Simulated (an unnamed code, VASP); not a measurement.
Ta2AlC2N: VASP beside the unnamed code

INCAR

```
SYSTEM = Ta2AlC2N
PREC = Accurate
ENCUT = 600
EDIFF = 1E-7
ISMEAR = 0
SIGMA = 0.1
LREAL = .FALSE.
LASPH = .TRUE.
NELM = 100
ALGO = Normal
ISIF = 3
LWAVE = .FALSE.
LCHARG = .FALSE.
GGA = PE
IBRION = 2
NSW = 90
EDIFFG = -0.04
```

Contents of KPOINTS:

```
regular mesh
0
G
  6 4 4
  0 0 0
```

File POSCAR:

```
Ta2AlC2N
1.0
    3.4610245000      0.0000000000      0.0000000000
    0.0000000000      3.8401309600      0.0000000000
    0.0000000000      0.0000000000      6.6083355400
Ta Al C N
2 1 2 1
Direct
    0.0000000000      0.0000000000      0.7470539800
    0.0000000000      0.0000000000      0.2529460200
    0.5000000000      0.5000000000      0.0000000000
    0.5000000000      0.0000000000      0.5000000000
    0.0000000000      0.5000000000      0.0000000000
    0.5000000000      0.5000000000      0.5000000000
```

Input for the unnamed code:

```yaml
crystal:
  lattice:
    - [3.4610245, 0.0, 0.0]
    - [0.0, 3.84013096, 0.0]
    - [0.0, 0.0, 6.60833554]
  atoms:
    - { symbol: Ta, position: [0.0, 0.0, 0.74705398] }
    - { symbol: Ta, position: [0.0, 0.0, 0.25294602] }
    - { symbol: Al, position: [0.5, 0.5, 0.0] }
    - { symbol: C, position: [0.5, 0.0, 0.5] }
    - { symbol: C, position: [0.0, 0.5, 0.0] }
    - { symbol: "N", position: [0.5, 0.5, 0.5] }
basis:
  ecutwfc: 420
kpoints:
  mp_grid: { grid: [6, 4, 4] }
hamiltonian:
  xc: pbe
scf:
  occupations: { method: gaussian, width: 0.1 }
  lower_state_search: "off"
output:
  forces: true
  stress: true
  eigenvalues: true
relax:
  adjacent_minimum: "off"
  f_tol: 0.04
  max_steps: 70
  cell: { stress_tol: 0.4 }
```

Change from the starting cell: species swapped into the LiCa2NiN2 type (Pmmm, No. 47).

Alike in both runs: task relaxation of cell and atoms; functional PBE; k mesh 6 × 4 × 4; occupations gaussian, width 0.1 eV; no spin polarisation.

|  | VASP | unnamed code |
| --- | --- | --- |
| version | VASP 6.6.1 | unnamed code |
| potentials or method | VASP PAW PBE potentials, release 64 (Ta_pv, Al, C, N), cutoff 600 eV | scalar-relativistic, plane waves, PAW |
| valence electrons in the cell | 38 | 42 |

VASP gave:

* gap on the k mesh at the Fermi level, each at its own relaxed structure (eV): none
* relaxed volume (Å³/atom): 11.88
* relaxed length of the cell vector where the two differ most in proportion (Å): 6.085

Which values does the unnamed code return?

gap on the k mesh at the Fermi level, each at its own relaxed structure (eV): none; relaxed volume (Å³/atom): 11.89; relaxed length of the cell vector where the two differ most in proportion (Å): 6.092.

A gap of «none» marks a metal or a gap that the smearing closes. VASP's potentials hold 38 valence electrons a cell and the unnamed code's 42, so a difference there can come from the potentials and not from the codes.

The k mesh is coarse, so the values compare programs but aren't converged. Neither program's run includes spin-orbit coupling. Noted on VASP's run: the volume moved by over 15 %.

Time and hardware:

- unnamed code: 115 s of wall time on 1 thread of an Intel Xeon at 2.5 GHz (Skylake/Cascade Lake), started by `dft run input.yaml --threads 1 --pin off --max-ram 2560MiB --backend cpu --events-out ev --progress --plain --runs-dir out`.

Each time is that of a single run on a shared host, so it is rough. The unnamed code's time covers its whole relaxation, of 10 steps. The unnamed code was a development build.
